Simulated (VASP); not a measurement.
Write the native input for VASP 6.6.1 that does the following.

```yaml
Task: single point
Functional: PBE
Potentials_or_basis: VASP PAW PBE potentials, release 64 (Mg, O)
Cutoff: 520 eV
k_mesh: 9 × 9 × 1
Occupations: gaussian, width 0.02 eV
Spin: no spin polarisation
Dipole_correction: yes
Further_INCAR_settings: ALGO = Normal; EDIFF = 1e-06; NBANDS = 11; NELMDL = -8
```

The structure of MgO lies in POSCAR:

```
MgO
1.0
    3.2640000000      0.0000000000      0.0000000000
   -1.6320000000      2.8267069180      0.0000000000
    0.0000000000      0.0000000000     28.0000000000
Mg O
1 1
Direct
    0.3333333333      0.6666666667      0.5076607143
    0.6666666667      0.3333333333      0.4923392857
```

The input as run:

INCAR

```
SYSTEM = MgO
ALGO     = Normal         ! electronic algorithm
DIPOL    = 0.5 0.5 0.500
EDIFF    = 1E-6           ! SCF threshold, eV
ENCUT    = 520            ! plane-wave cutoff, eV
GGA      = PE             ! functional
GGA_COMPAT= .False.      
IDIPOL   = 3            
ISIF     = 2              ! what is computed and relaxed
ISMEAR   = 0              ! smearing method
LASPH    = .True.         ! aspherical terms in the spheres
LCHARG   = .False.        ! write CHGCAR
LDIPOL   = .True.       
LREAL    = .False.        ! projectors in reciprocal space
LWAVE    = .False.        ! write WAVECAR
NBANDS   = 11             ! bands
NELM     = 120            ! most SCF steps
NELMDL   = -8           
PREC     = Accurate       ! precision mode
SIGMA    = 0.02           ! smearing width, eV
```

KPOINTS

```
k-points
0
Gamma
  9 9 1
  0 0 0
```

Potentials or basis: VASP PAW PBE potentials, release 64 (Mg, O).

Launch:

```bash
$ cat potpaw_PBE.64/Mg/POTCAR potpaw_PBE.64/O/POTCAR > POTCAR
$ mpirun -np 1 vasp_std > vasp.out
```

Results of the run:

The largest force is 2.032 eV/Å and the band gap on the k mesh is 2.19 eV (least direct gap 2.24 eV).

Run time: 68 s on 1 thread of Intel(R) Xeon(R) Processor (Emerald Rapids), on a shared host, peak memory 0.34 GiB.
